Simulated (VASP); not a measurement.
# Pb (Fm-3m) in VASP: single point with PBE

Aim: the single point of Pb with PBE.

Everything below comes from runs of VASP 6.6.1. Logs are shortened: lines on timing, memory, paths and dates and some standing lists are left out, and cuts for length are marked.

## 1. The cell of the first run

It takes space group Fm-3m (No. 225, cubic). The conventional cell has a = 5.042 Å, b = 5.042 Å, c = 5.042 Å, α = 90.00°, β = 90.00°, γ = 90.00°. Pb (site symmetry m-3m) has 12 Pb at 3.57 Å within 4.7 Å.

## 2. Single point, PBE

INCAR reads:

```
PREC = Accurate
ENCUT = 500
EDIFF = 1E-6
ISMEAR = -1
SIGMA = 0.05
LREAL = False
LASPH = True
NELM = 120
ALGO = Normal
ISIF = 2
LWAVE = False
LCHARG = True
GGA = PE
LELF = True
LVHAR = True
NBANDS = 13
GGA_COMPAT = False
```

KPOINTS reads:

```
Automatic mesh
0
Gamma
  14 14 14
```

POSCAR reads:

```
Pb
1.0
    0.0000000000      2.5210670641      2.5210670641
    2.5210670641      0.0000000000      2.5210670641
    2.5210670641      2.5210670641      0.0000000000
Pb
1
Direct
    0.0000000000      0.0000000000      0.0000000000
```

Potentials or basis: VASP PAW PBE potentials, release 64 (Pb_d).

On the command line:

```
cat potpaw_PBE.64/Pb_d/POTCAR > POTCAR
mpirun -np 1 vasp_std > vasp.out
```

OUTCAR:

```text
PREC = Accurate
   ENCUT = 500
   EDIFF = 1E-6
   ISMEAR = -1
   LREAL = False
   LASPH = True
   NELM = 120
   ISIF = 2
   GGA = PE

 ion  position               nearest neighbor table
   1  0.000  0.000  0.000-

  LATTYP: Found a face centered cubic cell.
 ALAT       =     5.0421341282

  Lattice vectors:

 A1 = (   0.0000000000,   2.5210670641,   2.5210670641)
 A2 = (   2.5210670641,   0.0000000000,   2.5210670641)
 A3 = (   2.5210670641,   2.5210670641,   0.0000000000)

Analysis of symmetry for initial positions (statically):
=====================================================================
 Subroutine PRICEL returns:
 Original cell was already a primitive cell.

 Routine SETGRP: Setting up the symmetry group for a
 face centered cubic supercell.

 Subroutine GETGRP returns: Found 48 space group operations
 (whereof 48 operations were pure point group operations)
 out of a pool of 48 trial point group operations.

The static configuration has the point symmetry O_h .

Analysis of symmetry for dynamics (positions and initial velocities):
=====================================================================
 Subroutine PRICEL returns:
 Original cell was already a primitive cell.

 Routine SETGRP: Setting up the symmetry group for a
 face centered cubic supercell.

 Subroutine GETGRP returns: Found 48 space group operations
 (whereof 48 operations were pure point group operations)
 out of a pool of 48 trial point group operations.

The dynamic configuration has the point symmetry O_h .

 Subroutine INISYM returns: Found 48 space group operations
 (whereof 48 operations are pure point group operations),
 and found     1 'primitive' translations

----------------------------------------------------------------------------------------

                                     Primitive cell

  volume of cell :      32.0467

  direct lattice vectors                    reciprocal lattice vectors
     0.000000000  2.521067064  2.521067064    -0.198328718  0.198328718  0.198328718
     2.521067064  0.000000000  2.521067064     0.198328718 -0.198328718  0.198328718
     2.521067064  2.521067064  0.000000000     0.198328718  0.198328718 -0.198328718

  length of vectors
     3.565327234  3.565327234  3.565327234     0.343515417  0.343515417  0.343515417

  position of ions in fractional coordinates (direct lattice)
     0.000000000  0.000000000  0.000000000

  ion indices of the primitive-cell ions
   primitive index   ion index
                 1           1

----------------------------------------------------------------------------------------

 KPOINTS: Automatic mesh

Automatic generation of k-mesh.
 Grid dimensions read from file:
 generate k-points for:   14   14   14

 Generating k-lattice:

  Cartesian coordinates                     Fractional coordinates (reciprocal lattice)
    -0.014166337  0.014166337  0.014166337     0.071428571  0.000000000  0.000000000
     0.014166337 -0.014166337  0.014166337     0.000000000  0.071428571  0.000000000
     0.014166337  0.014166337 -0.014166337     0.000000000  0.000000000  0.071428571

  Length of vectors
     0.024536815  0.024536815  0.024536815

  Shift w.r.t. Gamma in fractional coordinates (k-lattice)
     0.000000000  0.000000000  0.000000000

 Subroutine IBZKPT returns following result:
 ===========================================

 Found    104 irreducible k-points:

 Following reciprocal coordinates:
            Coordinates               Weight
  0.000000  0.000000  0.000000      1.000000
  0.071429  0.000000  0.000000      8.000000
  0.142857  0.000000  0.000000      8.000000
  0.214286  0.000000  0.000000      8.000000
  0.285714  0.000000  0.000000      8.000000
  0.357143  0.000000  0.000000      8.000000
[... 16 lines left out ...]
  0.214286  0.142857  0.000000     24.000000
  0.285714  0.142857  0.000000     24.000000
 [... further k-points ...]
   k-points           NKPTS =    104   k-points in BZ     NKDIM =    104   number of bands    NBANDS=     13
   number of dos      NEDOS =    301   number of ions     NIONS =      1
   total plane-waves  NPLWV =  21952
   dimension x,y,z NGX =    28 NGY =   28 NGZ =   28
   dimension x,y,z NGXF=    56 NGYF=   56 NGZF=   56
   ions per type =               1
   NGX,Y,Z   is equivalent  to a cutoff of  13.06, 13.06, 13.06 a.u.
   NGXF,Y,Z  is equivalent  to a cutoff of  26.11, 26.11, 26.11 a.u.
 SYSTEM =  unknown system
   PREC   = accura    normal or accurate (medium, high low for compatibility)
   ISTART =      0    job   : 0-new  1-cont  2-samecut
   ICHARG =      2    charge: 1-file 2-atom 10-const
   ISPIN  =      1    spin polarized calculation?
   LNONCOLLINEAR =      F non collinear calculations
   LSORBIT =      F    spin-orbit coupling
   LASPH  =      T    aspherical Exc in radial PAW
   ENCUT  =  500.0 eV  36.75 Ry    6.06 a.u.   6.50  6.50  6.50*2*pi/ulx,y,z
   NELM   =    120;   NELMIN=  2; NELMDL= -5     # of ELM steps
   EDIFF  = 0.1E-05   stopping-criterion for ELM
   LREAL  =      F    real-space projection
   EDIFFG = 0.1E-04   stopping-criterion for IOM
   NSW    =      0    number of steps for IOM
   IBRION =     -1    ionic relax: 0-MD 1-quasi-New 2-CG
   NFREE  =      0    steps in history (QN), initial steepest desc. (CG)
   ISIF   =      2    stress and relaxation
   ISYM   =      2    0-nonsym 1-usesym 2-fastsym
   POTIM  = 0.5000    time-step for ionic-motion
   TEBEG  =    0.0;   TEEND  =   0.0 temperature during run
   PSTRESS=    0.0 pullay stress
   NELECT =      14.0000    total number of electrons
   NUPDOWN=      -1.0000    fix difference up-down
   EMIN   =  10.00;   EMAX   =-10.00  energy-range for DOS
   EFERMI =   0.00;   METHOD = LEGACY
   ISMEAR =    -1;   SIGMA  =   0.05  broadening in eV -4-tet -1-fermi 0-gaus
   EFERMI_NEDOS =   21; number of points for ismear=-14 and -15
   IALGO  =     38    algorithm
   IMIX   =      4    mixing-type and parameters
     AMIX     =   0.40;   BMIX     =  1.00
     AMIX_MAG =   1.60;   BMIX_MAG =  1.00
  volume/ion in A,a.u.               =      32.05       216.26
  Fermi-wavevector in a.u.,A,eV,Ry     =   1.242195  2.347408 20.994448  1.543048
  Thomas-Fermi vector in A             =   2.376560
   LORBIT       =      0    0 simple, 1 ext, 2 COOP (PROOUT), +10 PAW based schemes
   GGA     = PE    functional components
   LHFCALC =     F    Hartree Fock is set to
   AEXX    =    0.0000 exact exchange contribution
   IVDW    =     0    specifies the selected vdW correction
   LEPSILON=     F    determine dielectric tensor
   LRPA    =     F    only Hartree local field effects (RPA)
 non-spin polarized calculation
  energy-cutoff  :      500.00
  volume of cell :       32.05
 maximum number of plane-waves:       869
 NGX is ok and might be reduce to    28

 number of electron      14.0000003 magnetization

 Free energy of the ion-electron system (eV)
  ---------------------------------------------------
  ext. energy  EPLUGINS =         0.00000000
  ---------------------------------------------------
  free energy    TOTEN  =        -3.56965928 eV

  energy without entropy =       -3.56585631  energy(sigma->0) =       -3.56775779

 E-fermi :   6.6873     XC(G=0):  -9.9222

 val. band max:        6.6767297166   @ k =   0.3571   0.2857   0.0000
 cond. band min:       6.7330822795   @ k =  -0.2857   0.2857   0.0714
 fundamental gap:      0.0563525629
 Fermi energy:         6.6872876142

 k-point     1 :       0.0000    0.0000    0.0000
  band No.  band energies     occupation
      1     -10.3582      2.00000
      2     -10.3582      2.00000
      3     -10.3582      2.00000
      4     -10.2404      2.00000
      5     -10.2404      2.00000
      6      -4.7132      2.00000
      7      13.6662      0.00000
      8      13.6662      0.00000
      9      13.6662      0.00000
     10      16.4013      0.00000
     11      17.3188      0.00000
     12      18.7648      0.00000
     13      18.7648      0.00000

 k-point     2 :       0.0714    0.0000    0.0000
  band No.  band energies     occupation
      1     -10.3581      2.00000
      2     -10.3519      2.00000
      3     -10.3519      2.00000
      4     -10.2407      2.00000
      5     -10.2407      2.00000
      6      -4.6206      2.00000
      7      12.5317      0.00000
      8      13.5504      0.00000
      9      13.5504      0.00000
     10      16.1218      0.00000
     11      17.9010      0.00000
     12      18.9720      0.00000
     13      18.9720      0.00000

 k-point     3 :       0.1429    0.0000    0.0000
  band No.  band energies     occupation
      1     -10.3585      2.00000
      2     -10.3375      2.00000
      3     -10.3375      2.00000
      4     -10.2383      2.00000
      5     -10.2383      2.00000
      6      -4.3431      2.00000
      7      10.4744      0.00000
      8      13.2557      0.00000
      9      13.2557      0.00000
     10      15.7592      0.00000
     11      18.8640      0.00000
     12      19.4272      0.00000
     13      19.4394      0.00000

 k-point     4 :       0.2143    0.0000    0.0000
  band No.  band energies     occupation
      1     -10.3604      2.00000
      2     -10.3279      2.00000
      3     -10.3279      2.00000
      4     -10.2233      2.00000
      5     -10.2233      2.00000
      6      -3.8841      2.00000
      7       8.3587      0.00000
      8      12.8840      0.00000
      9      12.8840      0.00000
     10      15.4994      0.00000
     11      18.3908      0.00000
     12      19.0107      0.00000
     13      19.0107      0.00000

 k-point     5 :       0.2857    0.0000    0.0000
  band No.  band energies     occupation
      1     -10.3645      2.00000
      2     -10.3304      2.00000
      3     -10.3304      2.00000
      4     -10.1932      2.00000
      5     -10.1932      2.00000
      6      -3.2575      2.00000
      7       6.3822      1.99553
      8      12.5196      0.00000
      9      12.5196      0.00000
     10      15.3663      0.00000
     11      17.4974      0.00000
     12      18.3935      0.00000
     13      18.3935      0.00000
[... 257 lines left out ...]
 k-point    22 :       0.1429    0.1429    0.0000
  band No.  band energies     occupation
      1     -10.3838      2.00000
      2     -10.3111      2.00000
      3     -10.3111      2.00000
      4     -10.2680      2.00000
      5     -10.2207      2.00000
      6      -4.2199      2.00000
      7      11.2781      0.00000
      8      12.0845      0.00000
      9      12.0845      0.00000
     10      15.1335      0.00000
     11      16.9763      0.00000
     12      20.5847      0.00000
     13      20.9193      0.00000

 k-point    23 :       0.2143    0.1429    0.0000
  band No.  band energies     occupation
      1     -10.3915      2.00000
      2     -10.2977      2.00000
      3     -10.2915      2.00000
      4     -10.2716      2.00000
      5     -10.2071      2.00000
      6      -3.8829      2.00000
      7       9.6974      0.00000
      8      11.5644      0.00000
      9      11.8175      0.00000
     10      15.1350      0.00000
     11      16.1307      0.00000
     12      20.3131      0.00000
     13      21.3553      0.00000

 k-point    24 :       0.2857    0.1429    0.0000
  band No.  band energies     occupation
      1     -10.3912      2.00000
      2     -10.3084      2.00000
      3     -10.2850      2.00000
      4     -10.2486      2.00000
      5     -10.1811      2.00000
      6      -3.3702      2.00000
      7       7.7922      0.00000
      8      11.1736      0.00000
      9      11.3564      0.00000
     10      14.9647      0.00000
     11      16.4611      0.00000
     12      19.8650      0.00000
     13      20.7615      0.00000

 [... further k-points ...]

------------------------ aborting loop because EDIFF is reached ----------------------------------------

  FORCE on cell =-STRESS in cart. coord.  units (eV):
  Direction    XX          YY          ZZ          XY          YZ          ZX
  --------------------------------------------------------------------------------------
  -------------------------------------------------------------------------------------
  Total       -0.0141181     -0.0141181     -0.0141181      0.0000000      0.0000000      0.0000000
  in kB       -0.7058348     -0.7058348     -0.7058348      0.0000000      0.0000000      0.0000000
  external PRESSURE =      -0.7058348 kB  Pullay stress =       0.0000000 kB

 VOLUME and BASIS-vectors are now :
 -----------------------------------------------------------------------------
  energy-cutoff  :      500.00
  volume of cell :       32.05
      direct lattice vectors                 reciprocal lattice vectors
     0.000000000  2.521067064  2.521067064    -0.198328718  0.198328718  0.198328718
     2.521067064  0.000000000  2.521067064     0.198328718 -0.198328718  0.198328718
     2.521067064  2.521067064  0.000000000     0.198328718  0.198328718 -0.198328718

 POSITION                                       TOTAL-FORCE (eV/Angst)
 -----------------------------------------------------------------------------------
      0.00000      0.00000      0.00000         0.000000      0.000000      0.000000
 -----------------------------------------------------------------------------------
    total drift:                               -0.000000     -0.000000     -0.000000

  FREE ENERGIE OF THE ION-ELECTRON SYSTEM (eV)
  ---------------------------------------------------
  free  energy   TOTEN  =        -3.5696592792 eV

  energy  without entropy=       -3.5658563061  energy(sigma->0) =       -3.56775779
```

It took 26 s on 1 thread of Intel Xeon 8481C, shared host; peak memory 0.18 GiB.

What came out:

```yaml
Free_energy: -3.5697 eV
Pressure: -0.1 GPa
Band_gap_on_the_k_mesh: zero (bands 7 and 8 overlap by 8.43 eV)
```

Caveat: spin-orbit coupling is left out, which moves the levels of the heavy elements.

The gap in the log of VASP goes by the Fermi energy; the results here count the filled bands.